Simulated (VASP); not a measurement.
# AlSi16C16 (a cell with a defect) in VASP: notebook, part 2 of 2

VASP 6.6.1. The steps go on from the part before.

**3. Single point, PBE**

File INCAR:

```
SYSTEM = AlSi16C16
PREC     = Accurate       ! precision mode
ENCUT    = 520            ! plane-wave cutoff, eV
EDIFF    = 1E-6           ! SCF threshold, eV
ISMEAR   = -1             ! smearing method
SIGMA    = 0.01           ! smearing width, eV
LREAL    = Auto         
LASPH    = .True.         ! aspherical terms in the spheres
NELM     = 120            ! most SCF steps
ALGO     = Normal         ! electronic algorithm
ISIF     = 2              ! what is computed and relaxed
LWAVE    = .False.        ! write WAVECAR
LCHARG   = .False.        ! write CHGCAR
GGA      = PE             ! functional
NBANDS   = 88             ! bands
NELECT   = 130.0        
GGA_COMPAT= .False.
```

File KPOINTS:

```
Automatic mesh
0
Gamma
  1 1 1
  0 0 0
```

File POSCAR:

```
AlSi16C16
1.0
    6.1879230300      0.0000000600      0.0000000000
   -3.0939615600      5.3588985100      0.0000000000
    0.0000000000      0.0000000000     10.1287833600
Si C Al
16 16 1
Direct
    0.3338411784      0.1669831173      0.9528950150
    0.1662665440      0.3345217354      0.4352420255
    0.0196832987      0.0099190769      0.6775238143
    0.0071673915      0.0036400086      0.1896754954
    0.3257996550      0.6629655340      0.9553183889
    0.1662696718      0.8318799460      0.4352433412
    0.0004660139      0.5003100844      0.6866876314
    0.0005080081      0.5003164993      0.1993643373
    0.8378445694      0.1749859651      0.9553028791
    0.6689086484      0.3345181321      0.4352440988
    0.4908721156      0.0099201851      0.6775209152
    0.4972058611      0.0036217047      0.1896792262
    0.8378339925      0.6629963532      0.9552947469
    0.6671565110      0.8336428638      0.4336389185
    0.4908652899      0.4810996544      0.6775194202
    0.4971981299      0.4936920885      0.1896763872
    0.3338106365      0.1669801704      0.7471220231
    0.1661160581      0.3347169342      0.2508727381
    0.0014998292      0.0008148604      0.4961998242
    0.0012045670      0.0006681616      0.0012987407
    0.3376367494      0.6688968048      0.7509443600
    0.1661238463      0.8315223721      0.2508740976
    0.0004822318      0.5003092458      0.5000298458
    0.0004841726      0.5003117392      0.0093158425
    0.8318981531      0.1631389427      0.7509442385
    0.6692932726      0.3347041335      0.2508740220
    0.4999748316      0.0008141312      0.4961989715
    0.5001576026      0.0006507593      0.0012892761
    0.8318900960      0.6689137315      0.7509438436
    0.6671914567      0.8336527381      0.2464314026
    0.4999759341      0.4992907921      0.4961960525
    0.5001492850      0.4996287278      0.0012905300
   -0.3328834831     -0.1663571415      0.8211338594
```

Potentials or basis: VASP PAW PBE potentials, release 64 (Si, C, Al).

Started as:

```bash
cat potpaw_PBE.64/Si/POTCAR potpaw_PBE.64/C/POTCAR potpaw_PBE.64/Al/POTCAR > POTCAR
mpirun -np 1 vasp_gam > vasp.out
```

OUTCAR:

```text
SYSTEM = AlSi16C16
   PREC = Accurate
   ENCUT = 520
   EDIFF = 1E-6
   ISMEAR = -1
   LREAL = Auto
   LASPH = .True.
   NELM = 120
   ISIF = 2
   GGA = PE
   NELECT = 130.0

 ion  position               nearest neighbor table
   1  0.334  0.167  0.953-  20 1.85  32 1.85  28 1.85  17 2.08   4 2.97  16 2.97  12 2.97  13 3.09
                             5 3.09   9 3.09   9 3.09  13 3.09   5 3.09
   2  0.166  0.335  0.435-  18 1.87  19 1.89  31 1.89  23 1.89   8 2.98  15 3.01   3 3.01   4 3.05
                            16 3.06  10 3.08   6 3.08  14 3.09  14 3.09   7 3.11   6 3.11  10 3.11
   3  0.020  0.010  0.678-  17 1.83  19 1.84  25 1.98  29 1.98  33 2.38  15 2.92  11 2.92   2 3.01
                             6 3.01   7 3.10   7 3.10  14 3.11
   4  0.007  0.004  0.190-  22 1.88  18 1.88  20 1.91  30 1.91   1 2.97  13 2.99   9 2.99  16 3.03
                            12 3.03   6 3.05   2 3.05  14 3.07   8 3.10   8 3.10
   5  0.326  0.663  0.955-  24 1.83  28 1.87  32 1.87  21 2.07  33 2.28  12 2.99  16 2.99   9 3.02
                            13 3.02   8 3.02   1 3.09   1 3.09
   6  0.166  0.832  0.435-  22 1.87  27 1.89  19 1.89  23 1.89   8 2.98  11 3.01   3 3.01   4 3.05
                            12 3.06   2 3.08  10 3.08  14 3.09  14 3.09   7 3.11  10 3.11   2 3.11
   7  0.000  0.500  0.687-  23 1.89  21 1.92  25 1.92  29 1.92  11 3.10  15 3.10   3 3.10   3 3.10
[... 344 lines left out ...]
     76      12.7972      0.00000
     77      13.1313      0.00000
 [bands above 77 left out]

------------------------ aborting loop because EDIFF is reached ----------------------------------------

  FORCE on cell =-STRESS in cart. coord.  units (eV):
  Direction    XX          YY          ZZ          XY          YZ          ZX
  --------------------------------------------------------------------------------------
  -------------------------------------------------------------------------------------
  Total       22.3461233     22.3510246     -6.7330388     -0.0002459     -0.0061477     -0.0059427
  in kB      106.5945630    106.6179430    -32.1176662     -0.0011729     -0.0293255     -0.0283474
  external PRESSURE =      60.3649466 kB  Pullay stress =       0.0000000 kB

 VOLUME and BASIS-vectors are now :
 -----------------------------------------------------------------------------
  energy-cutoff  :      520.00
  volume of cell :      335.88
      direct lattice vectors                 reciprocal lattice vectors
     6.187923030  0.000000060  0.000000000     0.161605112  0.093302757  0.000000000
    -3.093961560  5.358898510  0.000000000    -0.000000002  0.186605511  0.000000000
     0.000000000  0.000000000 10.128783360     0.000000000  0.000000000  0.098728541

 POSITION                                       TOTAL-FORCE (eV/Angst)
 -----------------------------------------------------------------------------------
      1.54914      0.89485      9.65167         0.001372      0.001315     -0.004374
     -0.00615      1.79267      4.40847         0.006694     -0.001398      0.008169
      0.09111      0.05316      6.86249        -0.012750     -0.007622      0.015238
      0.03309      0.01951      1.92118        -0.006074     -0.002687     -0.002679
     -0.03517      3.55277      9.67621         0.005068      0.002346     -0.000828
     -1.54494      4.45796      4.40849         0.001581      0.006380      0.008380
[... 25 lines left out ...]
      1.54905      2.67746      0.01307        -0.000776      0.004664     -0.005564
      1.54881      4.46741      8.31709         0.001157      0.000005     -0.000962
 -----------------------------------------------------------------------------------
    total drift:                               -0.026083     -0.017007      0.038076

  FREE ENERGIE OF THE ION-ELECTRON SYSTEM (eV)
  ---------------------------------------------------
  free  energy   TOTEN  =      -228.3409726912 eV

  energy  without entropy=     -228.3409726908  energy(sigma->0) =     -228.34097269
```

OSZICAR:

```text
N       E                     dE             d eps       ncg     rms          rms(c)
DAV:   1     0.881452173414E+03    0.88145E+03   -0.67086E+04   176   0.141E+03
DAV:   2    -0.142961510204E+03   -0.10244E+04   -0.94481E+03   272   0.277E+02
DAV:   3    -0.259753473882E+03   -0.11679E+03   -0.11479E+03   216   0.904E+01
DAV:   4    -0.263587595683E+03   -0.38341E+01   -0.38124E+01   216   0.175E+01
DAV:   5    -0.263689190941E+03   -0.10160E+00   -0.10150E+00   216   0.289E+00    0.371E+01
DAV:   6    -0.229698543737E+03    0.33991E+02   -0.10999E+02   208   0.246E+01    0.163E+01
DAV:   7    -0.228444370375E+03    0.12542E+01   -0.10754E+01   224   0.830E+00    0.730E+00
DAV:   8    -0.228341755778E+03    0.10261E+00   -0.87436E-01   208   0.268E+00    0.204E+00
DAV:   9    -0.228336720032E+03    0.50357E-02   -0.13138E-01   208   0.103E+00    0.458E-01
DAV:  10    -0.228339846494E+03   -0.31265E-02   -0.87336E-03   208   0.296E-01    0.233E-01
DAV:  11    -0.228340913639E+03   -0.10671E-02   -0.16058E-03   192   0.140E-01    0.692E-02
DAV:  12    -0.228340933012E+03   -0.19373E-04   -0.26373E-04   232   0.552E-02    0.362E-02
DAV:  13    -0.228340968571E+03   -0.35559E-04   -0.97958E-05   200   0.340E-02    0.149E-02
DAV:  14    -0.228340970929E+03   -0.23578E-05   -0.78324E-06   208   0.896E-03    0.580E-03
DAV:  15    -0.228340972253E+03   -0.13244E-05   -0.12569E-06   128   0.381E-03    0.224E-03
DAV:  16    -0.228340972691E+03   -0.43814E-06   -0.25641E-07   112   0.170E-03
   1 F= -.22834097E+03 E0= -.22834097E+03  d E =-.412900E-09
```

It took 2.8 min on 1 thread of Intel Xeon 8259CL, shared host; peak memory 0.37 GiB.

Results:

```yaml
Free_energy: -228.3410 eV
Largest_force: 0.023 eV/Å
```

Forces in eV/Å, atoms in the order of the input:
```
Si   0.001  0.001 -0.004
Si   0.007 -0.001  0.008
Si  -0.013 -0.008  0.015
Si  -0.006 -0.003 -0.003
Si   0.005  0.002 -0.001
Si   0.002  0.006  0.008
Si   0.000  0.000  0.007
Si  -0.001 -0.001 -0.002
Si   0.000 -0.004 -0.001
Si  -0.005 -0.002  0.007
Si   0.014 -0.007  0.014
Si   0.005 -0.001 -0.004
Si  -0.003  0.001  0.000
Si   0.001  0.001  0.002
Si   0.001  0.017  0.016
Si   0.001  0.005 -0.003
C   -0.002 -0.003 -0.003
C    0.008 -0.006 -0.004
C   -0.002 -0.002  0.002
C   -0.003 -0.003 -0.010
C   -0.017 -0.010 -0.003
C   -0.001  0.009 -0.004
C   -0.001 -0.001 -0.013
C   -0.001 -0.001 -0.002
C    0.001  0.020 -0.002
C   -0.005 -0.002 -0.007
C    0.002 -0.004  0.004
C    0.002 -0.002 -0.006
C    0.018 -0.009 -0.003
C   -0.004 -0.002 -0.006
C   -0.003  0.003  0.005
C   -0.001  0.005 -0.006
Al   0.001  0.000 -0.001
```

Levels at points of the mesh, in eV from the Fermi level:
| k point | band 63 | band 64 | band 65 | band 66 | band 67 | band 68 |
| --- | --- | --- | --- | --- | --- | --- |
| (0.00, 0.00, 0.00) | -1.37 | -1.37 | -0.22 | 0.22 | 0.22 | 0.45 |

Caveat: the k points lie up to 1.17 Å⁻¹ apart, too coarse for converged energies, forces and pressures; the cell carries a net charge on a neutralising background, which shifts energy and pressure; the cell is charged against a uniform background, so pressure and absolute levels hang on convention.

**4. Single point, PBE**

File INCAR:

```
PREC = Accurate ; ENCUT = 520
EDIFF = 1E-6 ; ISMEAR = -1
SIGMA = 0.01 ; LREAL = Auto
LASPH = True ; NELM = 120
ALGO = Normal ; ISIF = 2
LWAVE = False ; LCHARG = False
GGA = PE ; NELECT = 130.0
NBANDS = 88 ; GGA_COMPAT = False
```

File KPOINTS:

```
regular mesh
0
Gamma
  1 1 1
```

File POSCAR:

```
AlSi16C16
1.0
    6.1879230300      0.0000000600      0.0000000000
   -3.0939615600      5.3588985100      0.0000000000
    0.0000000000      0.0000000000     10.1287833600
Si C Al
16 16 1
Direct
    0.3368113799      0.1622663647      0.9552910410
    0.1661271871      0.3329738353      0.4335582907
   -0.0100961212     -0.0194976634      0.6775242155
   -0.0038988922     -0.0070421188      0.1895323389
    0.3368389408      0.6743911968      0.9552963723
    0.1678348602      0.8338345990      0.4351460430
   -0.0101017946      0.5092270353      0.6775130592
   -0.0038927891      0.5029783630      0.1895252304
    0.8247591736      0.1622926706      0.9552500687
    0.6652581918      0.3312712411      0.4351454507
    0.4994794583     -0.0003366419      0.6865271724
    0.4994702182     -0.0003467186      0.1993965048
    0.8328262804      0.6663262876      0.9526598267
    0.6652699876      0.8338304881      0.4351493011
    0.5186268413      0.5092128473      0.6775125655
    0.5061524290      0.5029917929      0.1895210838
    0.3308743847      0.1682235591      0.7508960089
    0.1661084757      0.3329671175      0.2463067785
   -0.0010585188     -0.0013920771      0.4961251338
   -0.0009212079     -0.0010828718      0.0012035009
    0.3308916579      0.6624872581      0.7508929483
    0.1682103505      0.8340215777      0.2508094911
   -0.0010622823      0.5001544618      0.4961157546
   -0.0009055761      0.5000005122      0.0011955039
    0.8366620631      0.1682446398      0.7508990695
    0.6650724407      0.3308890730      0.2508131441
    0.4994651517     -0.0003487713      0.4998473973
    0.4995000491     -0.0003235796      0.0094419040
    0.8327998535      0.6663141583      0.7471217155
    0.6650749253      0.8340185864      0.2508172907
    0.5004904854      0.5001615472      0.4961247389
    0.5002216889      0.5000173011      0.0011945166
    0.1661820673      0.3330150752      0.8211388974
```

Started as:

```bash
cat potpaw_PBE.64/Si/POTCAR potpaw_PBE.64/C/POTCAR potpaw_PBE.64/Al/POTCAR > POTCAR
mpirun -np 1 vasp_gam > vasp.out
```

Run time: 2.9 min. Hardware: 1 thread of Intel Xeon 8259CL, shared host; peak memory 0.37 GiB.

The run converged. Its results:

```yaml
Free_energy: -228.3409 eV
Largest_force: 0.023 eV/Å
```

Forces on the atoms (eV/Å):
```
Si  -0.002  0.003 -0.003
Si  -0.002 -0.001 -0.001
Si  -0.001  0.007 -0.004
Si   0.001  0.011  0.012
Si   0.001 -0.004 -0.004
Si  -0.006 -0.004  0.012
Si   0.007 -0.005 -0.003
Si   0.009 -0.005  0.013
Si   0.000  0.001 -0.001
Si   0.001  0.005  0.010
Si   0.001 -0.001  0.010
Si  -0.001  0.000 -0.004
Si  -0.003 -0.002  0.001
Si   0.004 -0.003  0.011
Si  -0.009 -0.003  0.000
Si  -0.012 -0.008  0.012
C    0.019 -0.013 -0.003
C    0.006  0.005 -0.005
C    0.003  0.004  0.013
C    0.003  0.004 -0.011
C   -0.002  0.021 -0.003
C   -0.008 -0.006 -0.011
C    0.004  0.000  0.014
C    0.005  0.002 -0.010
C   -0.018 -0.010 -0.002
C   -0.001  0.009 -0.013
C    0.001  0.001 -0.008
C   -0.002  0.000 -0.018
C    0.004  0.002 -0.005
C    0.008 -0.005 -0.013
C   -0.003 -0.002  0.020
C   -0.002 -0.002 -0.008
Al  -0.002  0.000  0.001
```

Levels at points of the mesh, in eV from the Fermi level:
```tsv
k point	band 61	band 62	band 63	band 64	band 65	band 66	band 67	band 68	band 69	band 70
(0.00, 0.00, 0.00)	-2.19	-1.38	-1.36	-1.36	-0.22	0.22	0.22	0.45	0.70	0.70
```

Caveat: the k points lie up to 1.17 Å⁻¹ apart, too coarse for converged energies, forces and pressures; the cell carries a net charge on a neutralising background, which shifts energy and pressure; the cell is charged against a uniform background, so pressure and absolute levels hang on convention.
